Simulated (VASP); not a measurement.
Runs of VASP 6.6.1 on Hg. The structure is that of space group P6_3/mmc (No. 194), or close to it. The cells are those of the table. 

```csv
task,level,cell,cutoff (eV),gap on the mesh (eV),pressure (GPa)
single point,r2SCAN+rVV10,"a = 3.221, b = 3.221, c = 11.060 Å, angles 90.0, 90.0, 120.0°, 4 atoms",520,none,0.8
single point,PBE,"a = 3.221, b = 3.221, c = 11.060 Å, angles 90.0, 90.0, 120.0°, 4 atoms",520,none,3.3
single point,r2SCAN,"a = 3.221, b = 3.221, c = 11.060 Å, angles 90.0, 90.0, 120.0°, 4 atoms",520,none,2.1
single point,PBE+D3(BJ),"a = 3.239, b = 3.239, c = 11.089 Å, angles 90.0, 90.0, 120.0°, 4 atoms",520,none,(a)
relaxation of cell and atoms,PBE+D3(BJ),"relaxed from a = 3.442, b = 3.442, c = 11.062 Å, angles 90.0, 90.0, 120.0°, 4 atoms",600,none,0.0
```

Alike in all rows: potentials or basis VASP PAW PBE potentials, release 64 (Hg); no spin polarisation; k mesh 12 × 12 × 2; smearing fermi-dirac 0.02 eV.

Problem. Estimate the missing entries.

Solution. (a) 0.2.

Caveats: spin-orbit coupling is left out, which moves the levels of the heavy elements; the PAW data sets were made with another functional, which shifts forces and pressure a little (at least some runs); the cell stands under pressure (at least some runs).

A k mesh can miss the band edges, and the runs leave out spin-orbit coupling on Hg.

A gap of «none» marks levels without a gap at the run's occupations.

Cost: 5 timed runs behind this (inputs of 4 atoms) needed 59 s to 17 min of wall time each (median 4.3 min), on one MPI rank of Intel Xeon Platinum 8259CL (Skylake/Cascade Lake). Of these: PBE single point, 59 s; PBE+D3(BJ) single point, 60 s; r2SCAN single point, 4.3 min; PBE+D3(BJ) cell relaxation, 17 min. Launch command: `mpirun -np 1 vasp_std > vasp.out`. This isn't a like-for-like benchmark. The hosts were shared with other jobs, which can slow a run.
